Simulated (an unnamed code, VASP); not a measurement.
Two plane-wave programs on HfS2

```
CELL_PARAMETERS angstrom
3.61800 0.00000 0.00000
-1.80900 3.13328 0.00000
0.00000 0.00000 32.00000
ATOMIC_POSITIONS crystal
Hf 0.00000 0.00000 0.50000
S 0.33333 0.66667 0.54548
S 0.66667 0.33333 0.45452
```

Alike in both runs: task single point; functional PBE; dispersion D3(BJ); k mesh 9 × 9 × 1; occupations gaussian, width 0.02 eV; no spin polarisation.

|  | VASP | unnamed code |
| --- | --- | --- |
| version | VASP 6.6.1 | unnamed code |
| potentials or method | VASP PAW PBE potentials, release 64 (Hf_pv, S), cutoff 400 eV | scalar-relativistic, plane waves, PAW |
| valence electrons in the cell | 22 | 38 |

```tsv
	VASP	unnamed code	unnamed code less VASP
gap on the k mesh at the Fermi level (eV)	1.25	1.23	-0.016
least direct gap on the mesh (eV)	2.08	2.06	-0.020
rms of the force components (eV/Å)	0.030	0.000	-0.0299
```

Atom by atom the forces differ by 0.031 eV/Å (rms over components). VASP's potentials hold 22 valence electrons a cell and the unnamed code's 38, so a difference there can come from the potentials and not from the codes.

Neither program's run includes spin-orbit coupling.

Time and hardware:

- unnamed code: 6.2 s of wall time on 1 thread of an Arm Neoverse V2, started by `dft run input.yaml --threads 1 --pin off --max-ram 3072MiB --backend cpu --events-out ev --progress --plain --runs-dir out`.

Each run was timed once on a host shared with other jobs, which can slow it. A run may also have computed things that aren't shown. The unnamed code was a development build. These times show the scale of the cost.
